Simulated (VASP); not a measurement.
# Pd2W2Se (P6/mmm) in VASP: single point with PBE

Aim: the single point of Pd2W2Se with PBE.

Program: VASP 6.6.1. These are calculated values, not measurements. Logs are shortened: lines on timing, memory, paths and dates and some standing lists are left out, and cuts for length are marked.

## 1. The cell of the first run

It takes space group P6/mmm (No. 191, hexagonal). Conventional cell: a = 4.497 Å, b = 4.497 Å, c = 7.303 Å, α = 90.00°, β = 90.00°, γ = 120.00°. Pd (site symmetry 6mm) has 1 Se at 2.31 Å and 1 Pd at 2.68 Å within 3.1 Å. Within 3.5 Å of W (site symmetry -6m2) lie 3 W at 2.60 Å and 3 Se at 2.60 Å and 6 Pd at 3.48 Å. Within 3.1 Å of Se (site symmetry 6/mmm) lie 2 Pd at 2.31 Å and 6 W at 2.60 Å.

The cell was generated, and may not be a known phase.

## 2. Single point, PBE

Input file INCAR:

```
SYSTEM = Pd2W2Se
PREC = Accurate ; ENCUT = 500
EDIFF = 1E-6 ; ISMEAR = 0
SIGMA = 0.2 ; LREAL = .FALSE.
LASPH = .TRUE. ; NELM = 120
ALGO = Normal ; ISIF = 2
LWAVE = .FALSE. ; LCHARG = .FALSE.
GGA = PE ; NBANDS = 35
GGA_COMPAT = .FALSE.
```

Input file KPOINTS:

```
Automatic mesh
0
G
  5 5 2
  0 0 0
```

Input file POSCAR:

```
Pd2W2Se
1.0
    4.4973512232     -0.0000000037      0.0000000000
   -2.2486756084      3.8948204109      0.0000000000
    0.0000000000      0.0000000000      7.3030350179
Pd W Se
2 2 1
Direct
    0.0000000000      0.0000000000      0.6832072269
    0.0000000000      0.0000000000      0.3167927731
    0.3333333333      0.6666666667      0.0000000000
    0.6666666667      0.3333333333      0.0000000000
    0.0000000000      0.0000000000      0.0000000000
```

Potentials or basis: VASP PAW PBE potentials, release 64 (Pd, W_sv, Se).

On the command line:

```
$ cat potpaw_PBE.64/Pd/POTCAR potpaw_PBE.64/W_sv/POTCAR potpaw_PBE.64/Se/POTCAR > POTCAR
$ mpirun -np 1 vasp_std > vasp.out
```

OUTCAR:

```text
SYSTEM = Pd2W2Se
   PREC = Accurate
   ENCUT = 500
   EDIFF = 1E-6
   ISMEAR = 0
   LREAL = .FALSE.
   LASPH = .TRUE.
   NELM = 120
   ISIF = 2
   GGA = PE

 ion  position               nearest neighbor table
   1  0.000  0.000  0.683-   5 2.31   2 2.68
   2  0.000  0.000  0.317-   5 2.31   1 2.68
   3  0.333  0.667  0.000-   4 2.60   5 2.60   4 2.60   5 2.60   5 2.60   4 2.60
   4  0.667  0.333  0.000-   3 2.60   5 2.60   3 2.60   5 2.60   5 2.60   3 2.60
   5  0.000  0.000  0.000-   1 2.31   2 2.31   3 2.60   4 2.60   4 2.60   3 2.60   4 2.60   3 2.60

  LATTYP: Found a hexagonal cell.
 ALAT       =     4.4973512232
 C/A-ratio  =     1.6238524979

  Lattice vectors:

 A1 = (   4.4973512232,  -0.0000000037,   0.0000000000)
 A2 = (  -2.2486756084,   3.8948204109,   0.0000000000)
 A3 = (   0.0000000000,   0.0000000000,   7.3030350179)

Analysis of symmetry for initial positions (statically):
=====================================================================
 Subroutine PRICEL returns:
 Original cell was already a primitive cell.

 Routine SETGRP: Setting up the symmetry group for a
 hexagonal supercell.

 Subroutine GETGRP returns: Found 24 space group operations
 (whereof 24 operations were pure point group operations)
 out of a pool of 24 trial point group operations.

The static configuration has the point symmetry D_6h.

Analysis of symmetry for dynamics (positions and initial velocities):
=====================================================================
 Subroutine PRICEL returns:
 Original cell was already a primitive cell.

 Routine SETGRP: Setting up the symmetry group for a
 hexagonal supercell.

 Subroutine GETGRP returns: Found 24 space group operations
 (whereof 24 operations were pure point group operations)
 out of a pool of 24 trial point group operations.

The dynamic configuration has the point symmetry D_6h.

 Subroutine INISYM returns: Found 24 space group operations
 (whereof 24 operations are pure point group operations),
 and found     1 'primitive' translations

----------------------------------------------------------------------------------------

                                     Primitive cell

  volume of cell :     127.9227

  direct lattice vectors                    reciprocal lattice vectors
     4.497351223 -0.000000004  0.000000000     0.222353103  0.128375624  0.000000000
    -2.248675608  3.894820411  0.000000000     0.000000000  0.256751248  0.000000000
     0.000000000  0.000000000  7.303035018     0.000000000  0.000000000  0.136929372

  length of vectors
     4.497351223  4.497351223  7.303035018     0.256751248  0.256751248  0.136929372

  position of ions in fractional coordinates (direct lattice)
     0.000000000  0.000000000  0.683207227
     0.000000000  0.000000000  0.316792773
     0.333333333  0.666666667  0.000000000
     0.666666667  0.333333333  0.000000000
     0.000000000  0.000000000  0.000000000

  ion indices of the primitive-cell ions
   primitive index   ion index
                 1           1
                 2           2
                 3           3
                 4           4
                 5           5

----------------------------------------------------------------------------------------

 KPOINTS: Automatic mesh

Automatic generation of k-mesh.
 Grid dimensions read from file:
 generate k-points for:    5    5    2

 Generating k-lattice:

  Cartesian coordinates                     Fractional coordinates (reciprocal lattice)
     0.044470621  0.025675125  0.000000000     0.200000000  0.000000000  0.000000000
     0.000000000  0.051350250  0.000000000     0.000000000  0.200000000  0.000000000
     0.000000000  0.000000000  0.068464686     0.000000000  0.000000000  0.500000000

  Length of vectors
     0.051350250  0.051350250  0.068464686

  Shift w.r.t. Gamma in fractional coordinates (k-lattice)
     0.000000000  0.000000000  0.000000000

 Subroutine IBZKPT returns following result:
 ===========================================

 Found     10 irreducible k-points:

 Following reciprocal coordinates:
            Coordinates               Weight
  0.000000  0.000000  0.000000      1.000000
  0.200000  0.000000  0.000000      6.000000
  0.400000 -0.000000  0.000000      6.000000
  0.200000  0.200000  0.000000      6.000000
  0.400000  0.200000  0.000000      6.000000
  0.000000  0.000000  0.500000      1.000000
  0.200000  0.000000  0.500000      6.000000
  0.400000 -0.000000  0.500000      6.000000
  0.200000  0.200000  0.500000      6.000000
  0.400000  0.200000  0.500000      6.000000
   k-points           NKPTS =     10   k-points in BZ     NKDIM =     10   number of bands    NBANDS=     35
   number of dos      NEDOS =    301   number of ions     NIONS =      5
   total plane-waves  NPLWV =  69984
   dimension x,y,z NGX =    36 NGY =   36 NGZ =   54
   dimension x,y,z NGXF=    72 NGYF=   72 NGZF=  108
   ions per type =               2   2   1
   NGX,Y,Z   is equivalent  to a cutoff of  13.31, 13.31, 12.29 a.u.
   NGXF,Y,Z  is equivalent  to a cutoff of  26.62, 26.62, 24.59 a.u.
 SYSTEM =  Pd2W2Se
   PREC   = accura    normal or accurate (medium, high low for compatibility)
   ISTART =      0    job   : 0-new  1-cont  2-samecut
   ICHARG =      2    charge: 1-file 2-atom 10-const
   ISPIN  =      1    spin polarized calculation?
   LNONCOLLINEAR =      F non collinear calculations
   LSORBIT =      F    spin-orbit coupling
   LASPH  =      T    aspherical Exc in radial PAW
   ENCUT  =  500.0 eV  36.75 Ry    6.06 a.u.   8.20  8.20 13.32*2*pi/ulx,y,z
   NELM   =    120;   NELMIN=  2; NELMDL= -5     # of ELM steps
   EDIFF  = 0.1E-05   stopping-criterion for ELM
   LREAL  =      F    real-space projection
   EDIFFG = 0.1E-04   stopping-criterion for IOM
   NSW    =      0    number of steps for IOM
   IBRION =     -1    ionic relax: 0-MD 1-quasi-New 2-CG
   NFREE  =      0    steps in history (QN), initial steepest desc. (CG)
   ISIF   =      2    stress and relaxation
   ISYM   =      2    0-nonsym 1-usesym 2-fastsym
   POTIM  = 0.5000    time-step for ionic-motion
   TEBEG  =    0.0;   TEEND  =   0.0 temperature during run
   PSTRESS=    0.0 pullay stress
   NELECT =      54.0000    total number of electrons
   NUPDOWN=      -1.0000    fix difference up-down
   EMIN   =  10.00;   EMAX   =-10.00  energy-range for DOS
   EFERMI =   0.00;   METHOD = LEGACY
   ISMEAR =     0;   SIGMA  =   0.20  broadening in eV -4-tet -1-fermi 0-gaus
   EFERMI_NEDOS =   21; number of points for ismear=-14 and -15
   IALGO  =     38    algorithm
   IMIX   =      4    mixing-type and parameters
     AMIX     =   0.40;   BMIX     =  1.00
     AMIX_MAG =   1.60;   BMIX_MAG =  1.00
  volume/ion in A,a.u.               =      25.58       172.65
  Fermi-wavevector in a.u.,A,eV,Ry     =   1.228071  2.320718 20.519747  1.508159
  Thomas-Fermi vector in A             =   2.363011
   LORBIT       =      0    0 simple, 1 ext, 2 COOP (PROOUT), +10 PAW based schemes
   GGA     = PE    functional components
   LHFCALC =     F    Hartree Fock is set to
   AEXX    =    0.0000 exact exchange contribution
   IVDW    =     0    specifies the selected vdW correction
   LEPSILON=     F    determine dielectric tensor
   LRPA    =     F    only Hartree local field effects (RPA)
 non-spin polarized calculation
 Gauss-broadening in eV      SIGMA  =   0.20
  energy-cutoff  :      500.00
  volume of cell :      127.92
 maximum number of plane-waves:      3285
 NGX is ok and might be reduce to    36

 number of electron      53.9999992 magnetization

 Free energy of the ion-electron system (eV)
  ---------------------------------------------------
  ext. energy  EPLUGINS =         0.00000000
  ---------------------------------------------------
  free energy    TOTEN  =       -32.71049722 eV

  energy without entropy =      -32.64569992  energy(sigma->0) =      -32.67809857

 E-fermi :   4.2452     XC(G=0):  -9.7165

 val. band max:        4.1158731895   @ k =   0.4000  -0.0000   0.5000
 cond. band min:       4.2603113132   @ k =   0.2000   0.0000   0.5000
 fundamental gap:      0.1444381237
 Fermi energy:         4.2451760451

 k-point     1 :       0.0000    0.0000    0.0000
  band No.  band energies     occupation
      1     -69.4508      2.00000
      2     -69.2810      2.00000
      3     -34.0444      2.00000
      4     -34.0444      2.00000
      5     -33.8926      2.00000
      6     -33.6534      2.00000
[... 27 lines left out ...]
     34      10.4414      0.00000
     35      10.4415      0.00000

 k-point     2 :       0.2000    0.0000    0.0000
  band No.  band energies     occupation
      1     -69.4367      2.00000
      2     -69.2953      2.00000
      3     -34.0781      2.00000
      4     -33.9882      2.00000
      5     -33.8727      2.00000
      6     -33.6736      2.00000
[... 27 lines left out ...]
     34       8.0985      0.00000
     35       8.4488      0.00000

 k-point     3 :       0.4000   -0.0000    0.0000
  band No.  band energies     occupation
      1     -69.4038      2.00000
      2     -69.3286      2.00000
      3     -34.1278      2.00000
      4     -33.8726      2.00000
      5     -33.8262      2.00000
      6     -33.7205      2.00000
[... 27 lines left out ...]
     34       7.9334      0.00000
     35       8.5306      0.00000
[... 191 lines left out ...]
 k-point     9 :       0.2000    0.2000    0.5000
  band No.  band energies     occupation
      1     -69.4119      2.00000
      2     -69.3204      2.00000
      3     -34.1359      2.00000
      4     -33.8671      2.00000
      5     -33.8378      2.00000
      6     -33.7089      2.00000
[... 27 lines left out ...]
     34       8.0958      0.00000
     35       8.3621      0.00000

 k-point    10 :       0.4000    0.2000    0.5000
  band No.  band energies     occupation
      1     -69.3838      2.00000
      2     -69.3488      2.00000
      3     -34.1729      2.00000
      4     -33.7980      2.00000
      5     -33.7489      2.00000
      6     -33.7337      2.00000
[... 27 lines left out ...]
     34       8.1609      0.00000
     35       8.6418      0.00000

------------------------ aborting loop because EDIFF is reached ----------------------------------------

  FORCE on cell =-STRESS in cart. coord.  units (eV):
  Direction    XX          YY          ZZ          XY          YZ          ZX
  --------------------------------------------------------------------------------------
  -------------------------------------------------------------------------------------
  Total        0.0237788      0.0237788      0.1380048     -0.0000000      0.0000000     -0.0000000
  in kB        0.2978190      0.2978190      1.7284509     -0.0000000      0.0000000     -0.0000000
  external PRESSURE =       0.7746963 kB  Pullay stress =       0.0000000 kB

 VOLUME and BASIS-vectors are now :
 -----------------------------------------------------------------------------
  energy-cutoff  :      500.00
  volume of cell :      127.92
      direct lattice vectors                 reciprocal lattice vectors
     4.497351223 -0.000000004  0.000000000     0.222353103  0.128375624  0.000000000
    -2.248675608  3.894820411  0.000000000     0.000000000  0.256751248  0.000000000
     0.000000000  0.000000000  7.303035018     0.000000000  0.000000000  0.136929372

 POSITION                                       TOTAL-FORCE (eV/Angst)
 -----------------------------------------------------------------------------------
      0.00000      0.00000      4.98949         0.000000      0.000000     -0.029160
      0.00000      0.00000      2.31355        -0.000000     -0.000000      0.029160
      0.00000      2.59655      0.00000         0.000000     -0.000000      0.000000
      2.24868      1.29827      0.00000        -0.000000      0.000000     -0.000000
      0.00000      0.00000      0.00000         0.000000      0.000000      0.000000
 -----------------------------------------------------------------------------------
    total drift:                                0.000000      0.000000      0.000000

  FREE ENERGIE OF THE ION-ELECTRON SYSTEM (eV)
  ---------------------------------------------------
  free  energy   TOTEN  =       -32.7104972157 eV

  energy  without entropy=      -32.6456999160  energy(sigma->0) =      -32.67809857
```

It took 57 s on 1 thread of Intel Xeon 8481C, shared host; peak memory 0.27 GiB.

Results:

```yaml
Free_energy: -32.7105 eV
Pressure: 0.1 GPa
Largest_force: 0.029 eV/Å
Band_gap_on_the_k_mesh: zero (bands 27 and 28 overlap by 0.50 eV)
```

Forces in eV/Å, atoms in the order of the input:
```
Pd   0.000  0.000 -0.029
Pd   0.000  0.000  0.029
W    0.000  0.000  0.000
W    0.000  0.000  0.000
Se   0.000  0.000  0.000
```

Levels at points of the mesh, in eV from the Fermi level:
```tsv
k point	band 23	band 24	band 25	band 26	band 27	band 28	band 29	band 30	band 31	band 32
(0.00, 0.00, 0.00)	-1.63	-0.72	-0.50	-0.50	-0.28	-0.28	0.99	1.63	1.70	1.70
(0.00, 0.00, 0.50)	-0.96	-0.60	-0.60	-0.27	-0.27	-0.25	0.22	1.40	1.40	1.65
```

Caveat: the k points lie up to 0.43 Å⁻¹ apart, too coarse for converged energies and pressures of a metal; spin-orbit coupling is left out, which moves the levels of the heavy elements.

The gap in the log of VASP goes by the Fermi energy; the results here count the filled bands.